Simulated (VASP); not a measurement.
Write the native input for VASP 6.6.1 that does the following.

| Item | Value |
| --- | --- |
| Task | single point |
| Functional | PBE |
| Potentials or basis | VASP PAW PBE potentials, release 64 (Pt, Se) |
| Cutoff | 500 eV |
| k mesh | 7 × 7 × 7 |
| Occupations | fermi-dirac, width 0.05 eV |
| Spin | no spin polarisation |
| Dipole correction | no |
| Further INCAR settings | ALGO = Normal; EDIFF = 1e-06; NBANDS = 15 |

The structure of PtSe lies in POSCAR:

```
PtSe
1.0
    0.0559682226      2.7984111300      2.7984111300
    2.7984111300      0.0559682226      2.7984111300
    2.8543793526      2.8543793526      0.0000000000
Pt Se
1 1
Direct
    0.5000000000      0.5000000000      0.5000000000
    0.0000000000      0.0000000000      0.0000000000
```

The input as run:

INCAR

```
SYSTEM = PtSe
PREC     = Accurate       ! precision mode
ENCUT    = 500            ! plane-wave cutoff, eV
EDIFF    = 1E-6           ! SCF threshold, eV
ISMEAR   = -1             ! smearing method
SIGMA    = 0.05           ! smearing width, eV
LREAL    = .FALSE.        ! projectors in reciprocal space
LASPH    = .TRUE.         ! aspherical terms in the spheres
NELM     = 120            ! most SCF steps
ALGO     = Normal         ! electronic algorithm
ISIF     = 2              ! what is computed and relaxed
LWAVE    = .FALSE.        ! write WAVECAR
LCHARG   = .FALSE.        ! write CHGCAR
GGA      = PE             ! functional
NBANDS   = 15             ! bands
GGA_COMPAT= .FALSE.
```

KPOINTS

```
regular mesh
0
G
  7 7 7
  0 0 0
```

Potentials or basis: VASP PAW PBE potentials, release 64 (Pt, Se).

The run is started by

```bash
$ cat potpaw_PBE.64/Pt/POTCAR potpaw_PBE.64/Se/POTCAR > POTCAR
$ mpirun -np 1 vasp_std > vasp.out
```

It gave:

```yaml
Pressure: -14.6 GPa
Band_gap_on_the_k_mesh: zero (bands 8 and 9 overlap by 3.07 eV)
```

Caveat: the cell stands under tension; spin-orbit coupling is left out, which moves the levels of the heavy elements.

Run time: 28 s on 1 thread of Intel Xeon 8481C, on a shared host, peak memory 0.2 GiB.
